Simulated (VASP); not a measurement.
# ZnSe (Pmm2) in VASP: single point with PBE

Aim: the single point of ZnSe with PBE.

Program: VASP 6.6.1. These are calculated values, not measurements. Logs are shortened: lines on timing, memory, paths and dates and some standing lists are left out, and cuts for length are marked.

**1. The cell of the first run**

It takes space group Pmm2 (No. 25, orthorhombic). Conventional cell: a = 4.053 Å, b = 4.053 Å, c = 11.314 Å, α = 90.00°, β = 90.00°, γ = 90.00°. Within 3.3 Å of Zn (site symmetry mm2) lie 4 Se at 2.48 Å. Zn (site symmetry mm2) has 4 Se at 2.48 Å within 3.3 Å. Zn (site symmetry mm2) has 4 Se at 2.48 Å within 3.3 Å. Within 3.2 Å of Zn (site symmetry mm2) lie 4 Se at 2.40 to 2.48 Å. Within 3.3 Å of Se (site symmetry mm2) lie 4 Zn at 2.48 Å. Se (site symmetry mm2) has 4 Zn at 2.48 Å within 3.3 Å. Se (site symmetry mm2) has 4 Zn at 2.48 Å within 3.3 Å. Se (site symmetry mm2) has 4 Zn at 2.40 to 2.48 Å within 3.2 Å.

**2. Single point, PBE (the distance across one plane changed)**

File INCAR:

```
SYSTEM = ZnSe
PREC = Accurate ; ENCUT = 500
EDIFF = 1E-6 ; ISMEAR = 0
SIGMA = 0.05 ; LREAL = .FALSE.
LASPH = .TRUE. ; NELM = 120
ALGO = Normal ; ISIF = 2
LWAVE = .FALSE. ; LCHARG = .TRUE.
GGA = PE ; LELF = .TRUE.
LVHAR = .TRUE. ; NBANDS = 46
GGA_COMPAT = .FALSE.
```

File KPOINTS:

```
Automatic mesh
0
G
  7 7 3
  0 0 0
```

File POSCAR:

```
ZnSe
1.0
   -2.8659201399     -2.8659201399      0.0000000000
    2.8659201399     -2.8659201399      0.0000000000
    0.0000000000      0.0000000000     11.3136805597
Zn Se
4 4
Direct
    0.5000000000      0.5000000000      0.1899859284
    0.0000000000      0.0000000000      0.4433004996
    0.5000000000      0.5000000000      0.6966150709
    0.0000000000      0.0000000000      0.9499296421
    0.5000000000      0.0000000000      0.3166432140
    0.0000000000      0.5000000000      0.5699577852
    0.5000000000      0.0000000000      0.8232723565
    0.0000000000      0.5000000000      0.0633286428
```

Potentials or basis: VASP PAW PBE potentials, release 64 (Zn, Se).

Run with:

```sh
> cat potpaw_PBE.64/Zn/POTCAR potpaw_PBE.64/Se/POTCAR > POTCAR
> mpirun -np 1 vasp_std > vasp.out
```

OUTCAR:

```text
SYSTEM = ZnSe
   PREC = Accurate
   ENCUT = 500
   EDIFF = 1E-6
   ISMEAR = 0
   LREAL = .FALSE.
   LASPH = .TRUE.
   NELM = 120
   ISIF = 2
   GGA = PE

 ion  position               nearest neighbor table
   1  0.500  0.500  0.190-   8 2.48   8 2.48   5 2.48   5 2.48
   2  0.000  0.000  0.443-   5 2.48   5 2.48   6 2.48   6 2.48
   3  0.500  0.500  0.697-   7 2.48   7 2.48   6 2.48   6 2.48
   4  0.000  0.000  0.950-   8 2.40   8 2.40   7 2.48   7 2.48
   5  0.500  0.000  0.317-   2 2.48   2 2.48   1 2.48   1 2.48
   6  0.000  0.500  0.570-   2 2.48   2 2.48   3 2.48   3 2.48
   7  0.500  0.000  0.823-   3 2.48   3 2.48   4 2.48   4 2.48
   8  0.000  0.500  0.063-   4 2.40   4 2.40   1 2.48   1 2.48

  LATTYP: Found a simple tetragonal cell.
 ALAT       =     4.0530231305
 C/A-ratio  =     2.7914177135

  Lattice vectors:

 A1 = (  -2.8659201399,  -2.8659201399,   0.0000000000)
 A2 = (   2.8659201399,  -2.8659201399,   0.0000000000)
 A3 = (   0.0000000000,   0.0000000000,  11.3136805597)

Analysis of symmetry for initial positions (statically):
=====================================================================
 Subroutine PRICEL returns:
 Original cell was already a primitive cell.

 Routine SETGRP: Setting up the symmetry group for a
 simple tetragonal supercell.

 Subroutine GETGRP returns: Found  4 space group operations
 (whereof  4 operations were pure point group operations)
 out of a pool of 16 trial point group operations.

The static configuration has the point symmetry C_2v.

Analysis of symmetry for dynamics (positions and initial velocities):
=====================================================================
 Subroutine PRICEL returns:
 Original cell was already a primitive cell.

 Routine SETGRP: Setting up the symmetry group for a
 simple tetragonal supercell.

 Subroutine GETGRP returns: Found  4 space group operations
 (whereof  4 operations were pure point group operations)
 out of a pool of 16 trial point group operations.

The dynamic configuration has the point symmetry C_2v.

 Subroutine INISYM returns: Found  4 space group operations
 (whereof  4 operations are pure point group operations),
 and found     1 'primitive' translations

----------------------------------------------------------------------------------------

                                     Primitive cell

  volume of cell :     185.8498

  direct lattice vectors                    reciprocal lattice vectors
    -2.865920140 -2.865920140  0.000000000    -0.174464038 -0.174464038  0.000000000
     2.865920140 -2.865920140  0.000000000     0.174464038 -0.174464038  0.000000000
     0.000000000  0.000000000 11.313680560     0.000000000  0.000000000  0.088388566

  length of vectors
     4.053023131  4.053023131 11.313680560     0.246729409  0.246729409  0.088388566

  position of ions in fractional coordinates (direct lattice)
     0.500000000  0.500000000  0.189985928
     0.000000000  0.000000000  0.443300500
     0.500000000  0.500000000  0.696615071
     0.000000000  0.000000000  0.949929642
     0.500000000  0.000000000  0.316643214
     0.000000000  0.500000000  0.569957785
     0.500000000  0.000000000  0.823272356
     0.000000000  0.500000000  0.063328643

  ion indices of the primitive-cell ions
   primitive index   ion index
                 1           1
                 2           2
                 3           3
                 4           4
                 5           5
                 6           6
                 7           7
                 8           8

----------------------------------------------------------------------------------------

 KPOINTS: Automatic mesh

Automatic generation of k-mesh.
 Grid dimensions read from file:
 generate k-points for:    7    7    3

 Generating k-lattice:

  Cartesian coordinates                     Fractional coordinates (reciprocal lattice)
    -0.024923434 -0.024923434  0.000000000     0.142857143  0.000000000  0.000000000
     0.024923434 -0.024923434  0.000000000     0.000000000  0.142857143  0.000000000
     0.000000000  0.000000000  0.029462855     0.000000000  0.000000000  0.333333333

  Length of vectors
     0.035247058  0.035247058  0.029462855

  Shift w.r.t. Gamma in fractional coordinates (k-lattice)
     0.000000000  0.000000000  0.000000000

 Subroutine IBZKPT returns following result:
 ===========================================

 Found     32 irreducible k-points:

 Following reciprocal coordinates:
            Coordinates               Weight
  0.000000  0.000000  0.000000      1.000000
  0.142857  0.000000  0.000000      2.000000
  0.000000  0.142857  0.000000      2.000000
  0.285714  0.000000  0.000000      2.000000
  0.000000  0.285714  0.000000      2.000000
  0.428571  0.000000  0.000000      2.000000
[... 16 lines left out ...]
  0.000000  0.428571  0.333333      4.000000
  0.142857  0.142857  0.333333      8.000000
 [... further k-points ...]
   k-points           NKPTS =     32   k-points in BZ     NKDIM =     32   number of bands    NBANDS=     46
   number of dos      NEDOS =    301   number of ions     NIONS =      8
   total plane-waves  NPLWV =  75600
   dimension x,y,z NGX =    30 NGY =   30 NGZ =   84
   dimension x,y,z NGXF=    60 NGYF=   60 NGZF=  168
   ions per type =               4   4
   NGX,Y,Z   is equivalent  to a cutoff of  12.31, 12.31, 12.34 a.u.
   NGXF,Y,Z  is equivalent  to a cutoff of  24.61, 24.61, 24.69 a.u.
 SYSTEM =  ZnSe
   PREC   = accura    normal or accurate (medium, high low for compatibility)
   ISTART =      0    job   : 0-new  1-cont  2-samecut
   ICHARG =      2    charge: 1-file 2-atom 10-const
   ISPIN  =      1    spin polarized calculation?
   LNONCOLLINEAR =      F non collinear calculations
   LSORBIT =      F    spin-orbit coupling
   LASPH  =      T    aspherical Exc in radial PAW
   ENCUT  =  500.0 eV  36.75 Ry    6.06 a.u.   7.39  7.39 20.63*2*pi/ulx,y,z
   NELM   =    120;   NELMIN=  2; NELMDL= -5     # of ELM steps
   EDIFF  = 0.1E-05   stopping-criterion for ELM
   LREAL  =      F    real-space projection
   EDIFFG = 0.1E-04   stopping-criterion for IOM
   NSW    =      0    number of steps for IOM
   IBRION =     -1    ionic relax: 0-MD 1-quasi-New 2-CG
   NFREE  =      0    steps in history (QN), initial steepest desc. (CG)
   ISIF   =      2    stress and relaxation
   ISYM   =      2    0-nonsym 1-usesym 2-fastsym
   POTIM  = 0.5000    time-step for ionic-motion
   TEBEG  =    0.0;   TEEND  =   0.0 temperature during run
   PSTRESS=    0.0 pullay stress
   NELECT =      72.0000    total number of electrons
   NUPDOWN=      -1.0000    fix difference up-down
   EMIN   =  10.00;   EMAX   =-10.00  energy-range for DOS
   EFERMI =   0.00;   METHOD = LEGACY
   ISMEAR =     0;   SIGMA  =   0.05  broadening in eV -4-tet -1-fermi 0-gaus
   EFERMI_NEDOS =   21; number of points for ismear=-14 and -15
   IALGO  =     38    algorithm
   IMIX   =      4    mixing-type and parameters
     AMIX     =   0.40;   BMIX     =  1.00
     AMIX_MAG =   1.60;   BMIX_MAG =  1.00
  volume/ion in A,a.u.               =      23.23       156.77
  Fermi-wavevector in a.u.,A,eV,Ry     =   1.193434  2.255263 19.378561  1.424284
  Thomas-Fermi vector in A             =   2.329448
   LORBIT       =      0    0 simple, 1 ext, 2 COOP (PROOUT), +10 PAW based schemes
   GGA     = PE    functional components
   LHFCALC =     F    Hartree Fock is set to
   AEXX    =    0.0000 exact exchange contribution
   IVDW    =     0    specifies the selected vdW correction
   LEPSILON=     F    determine dielectric tensor
   LRPA    =     F    only Hartree local field effects (RPA)
 non-spin polarized calculation
 Gauss-broadening in eV      SIGMA  =   0.05
  energy-cutoff  :      500.00
  volume of cell :      185.85
 maximum number of plane-waves:      4761
 NGX is ok and might be reduce to    30
   NGX = 15   NGY = 15   NGZ = 41

 number of electron      72.0000048 magnetization

 Free energy of the ion-electron system (eV)
  ---------------------------------------------------
  ext. energy  EPLUGINS =         0.00000000
  ---------------------------------------------------
  free energy    TOTEN  =       -24.07175241 eV

  energy without entropy =      -24.07175241  energy(sigma->0) =      -24.07175241

 E-fermi :   1.7133     XC(G=0):  -9.2279

 val. band max:        1.4675052055   @ k =   0.0000   0.0000   0.0000
 cond. band min:       2.6402286809   @ k =   0.0000   0.0000   0.0000
 fundamental gap:      1.1727234755
 Fermi energy:         1.7133195165

 k-point     1 :       0.0000    0.0000    0.0000
  band No.  band energies     occupation
      1     -11.7352      2.00000
      2     -11.2767      2.00000
      3     -11.1471      2.00000
      4     -10.6488      2.00000
      5      -5.1334      2.00000
      6      -5.1164      2.00000
[... 38 lines left out ...]
     45       7.2492      0.00000
     46       7.2627      0.00000

 k-point     2 :       0.1429    0.0000    0.0000
  band No.  band energies     occupation
      1     -11.6548      2.00000
      2     -11.2256      2.00000
      3     -11.0978      2.00000
      4     -10.6506      2.00000
      5      -5.1103      2.00000
      6      -5.1083      2.00000
[... 38 lines left out ...]
     45       7.3985      0.00000
     46       7.6436      0.00000

 k-point     3 :       0.0000    0.1429    0.0000
  band No.  band energies     occupation
      1     -11.6523      2.00000
      2     -11.2237      2.00000
      3     -11.0978      2.00000
      4     -10.6497      2.00000
      5      -5.1205      2.00000
      6      -5.0881      2.00000
[... 38 lines left out ...]
     45       7.3648      0.00000
     46       7.6495      0.00000

 k-point     4 :       0.2857    0.0000    0.0000
  band No.  band energies     occupation
      1     -11.4448      2.00000
      2     -11.1021      2.00000
      3     -10.9822      2.00000
      4     -10.6824      2.00000
      5      -5.0969      2.00000
      6      -5.0662      2.00000
[... 920 lines left out ...]
     45       7.8472      0.00000
     46       8.1362      0.00000

 k-point    23 :       0.0000    0.4286    0.3333
  band No.  band energies     occupation
      1     -11.1896      2.00000
      2     -10.9804      2.00000
      3     -10.8737      2.00000
      4     -10.7874      2.00000
      5      -5.0151      2.00000
      6      -5.0086      2.00000
[... 38 lines left out ...]
     45       7.9286      0.00000
     46       8.0362      0.00000

 k-point    24 :       0.1429    0.1429    0.3333
  band No.  band energies     occupation
      1     -11.5448      2.00000
      2     -11.2991      2.00000
      3     -10.9007      2.00000
      4     -10.6994      2.00000
      5      -5.1119      2.00000
      6      -5.0687      2.00000
[... 38 lines left out ...]
     45       7.8309      0.00000
     46       7.9400      0.00000

 [... further k-points ...]

------------------------ aborting loop because EDIFF is reached ----------------------------------------

  FORCE on cell =-STRESS in cart. coord.  units (eV):
  Direction    XX          YY          ZZ          XY          YZ          ZX
  --------------------------------------------------------------------------------------
  -------------------------------------------------------------------------------------
  Total        1.1295481      1.1295481      1.4786099     -0.4833621      0.0000000      0.0000000
  in kB        9.7376289      9.7376289     12.7468280     -4.1669771      0.0000000      0.0000000
  external PRESSURE =      10.7406953 kB  Pullay stress =       0.0000000 kB

 VOLUME and BASIS-vectors are now :
 -----------------------------------------------------------------------------
  energy-cutoff  :      500.00
  volume of cell :      185.85
      direct lattice vectors                 reciprocal lattice vectors
    -2.865920140 -2.865920140  0.000000000    -0.174464038 -0.174464038  0.000000000
     2.865920140 -2.865920140  0.000000000     0.174464038 -0.174464038  0.000000000
     0.000000000  0.000000000 11.313680560     0.000000000  0.000000000  0.088388566

 POSITION                                       TOTAL-FORCE (eV/Angst)
 -----------------------------------------------------------------------------------
      0.00000     -2.86592      2.14944         0.000000      0.000000      0.099122
      0.00000      0.00000      5.01536         0.000000      0.000000      0.040751
      0.00000     -2.86592      7.88128         0.000000      0.000000      0.040372
      0.00000      0.00000     10.74720        -0.000000     -0.000000     -0.612673
     -1.43296     -1.43296      3.58240         0.000000      0.000000     -0.038269
      1.43296     -1.43296      6.44832         0.000000      0.000000     -0.042684
     -1.43296     -1.43296      9.31424         0.000000     -0.000000     -0.147377
      1.43296     -1.43296      0.71648         0.000000      0.000000      0.660759
 -----------------------------------------------------------------------------------
    total drift:                                0.000000     -0.000000      0.000280

  FREE ENERGIE OF THE ION-ELECTRON SYSTEM (eV)
  ---------------------------------------------------
  free  energy   TOTEN  =       -24.0717524064 eV

  energy  without entropy=      -24.0717524064  energy(sigma->0) =      -24.07175241
```

Run time: 4.5 min. Hardware: 1 thread of Oxide Virtual Turin-like, shared host; peak memory 0.34 GiB.

Results:

```yaml
Free_energy: -24.0718 eV
Pressure: 1.1 GPa
Largest_force: 0.661 eV/Å
Band_gap_on_the_k_mesh: 1.17 eV
```

Forces in eV/Å, atoms in the order of the input:
```
Zn   0.000  0.000  0.099
Zn   0.000  0.000  0.041
Zn   0.000  0.000  0.040
Zn   0.000  0.000 -0.613
Se   0.000  0.000 -0.038
Se   0.000  0.000 -0.043
Se   0.000  0.000 -0.147
Se   0.000  0.000  0.661
```

Caveat: the cell differs from its parent crystal (the distance across one plane changed).
